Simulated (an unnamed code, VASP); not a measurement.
## Li2O: VASP beside the unnamed code

File INCAR:

```
ALGO = Normal ; EDIFF = 1E-6
ENCUT = 750 ; GGA = PE
GGA_COMPAT = False ; ISIF = 2
ISMEAR = 0 ; LASPH = True
LCHARG = True ; LELF = True
LREAL = False ; LVHAR = True
LWAVE = False ; NBANDS = 13
NELM = 120 ; PREC = Accurate
SIGMA = 0.027000000000000003
```

File KPOINTS:

```
k-points
0
Gamma
  10 10 10
```

Contents of POSCAR:

```
Li2O
1.0
    0.0000000000      2.3268543819      2.3268543819
    2.3268543819      0.0000000000      2.3268543819
    2.3268543819      2.3268543819      0.0000000000
O Li
1 2
Direct
    0.0000000000      0.0000000000      0.0000000000
    0.2500000000      0.2500000000      0.2500000000
    0.7500000000      0.7500000000      0.7500000000
```

The input input.yaml:

```yaml
crystal:
  lattice:
    - [0.0, 2.3268543819, 2.3268543819]
    - [2.3268543819, 0.0, 2.3268543819]
    - [2.3268543819, 2.3268543819, 0.0]
  atoms:
    - { symbol: O, position: [0.0, 0.0, 0.0] }
    - { symbol: Li, position: [0.25, 0.25, 0.25] }
    - { symbol: Li, position: [0.75, 0.75, 0.75] }
hamiltonian:
  xc: pbe
  pseudopotentials: { kind: paw }
kpoints:
  mp_grid: { grid: [10, 10, 10] }
scf:
  occupations: { method: gaussian, width: 0.027 }
output:
  forces: true
  stress: true
  eigenvalues: true
```

Alike in both runs: task single point; functional PBE; k mesh 10 × 10 × 10; occupations gaussian, width 0.027 eV; no spin polarisation.

```csv
,VASP,unnamed code
version,VASP 6.6.1,unnamed code
potentials or method,"VASP PAW PBE potentials, release 64 (O, Li_sv)",unnamed-code PAW
plane-wave cutoff (eV),750,420
valence electrons in the cell,12,12
```

The unnamed code gave:

* gap on the k mesh at the Fermi level (eV): 4.95
* least direct gap on the mesh (eV): 5.11
* pressure (GPa): -1.4

Task: Estimate VASP's values.

Result: gap on the k mesh at the Fermi level (eV): 4.94; least direct gap on the mesh (eV): 5.11; pressure (GPa): -1.7.

How long it took:

|  | VASP | unnamed code |
| --- | --- | --- |
| wall time | not given | 0.29 s |
| run on | 1 core | 2 threads |
| processor | Intel Xeon 6975P-C | Intel Xeon 6975P-C (Granite Rapids) |
| launch command | `mpirun -np 1 vasp_std > vasp.out` | `dft run input.yaml --threads 2 --pin off --max-ram 5632MiB --backend cpu --events-out ev --progress --plain --runs-dir out` |

Each run was timed once on a shared host, so it is rough. A run may also have computed things that aren't shown. The unnamed code was a development build. These times show the scale of the cost.
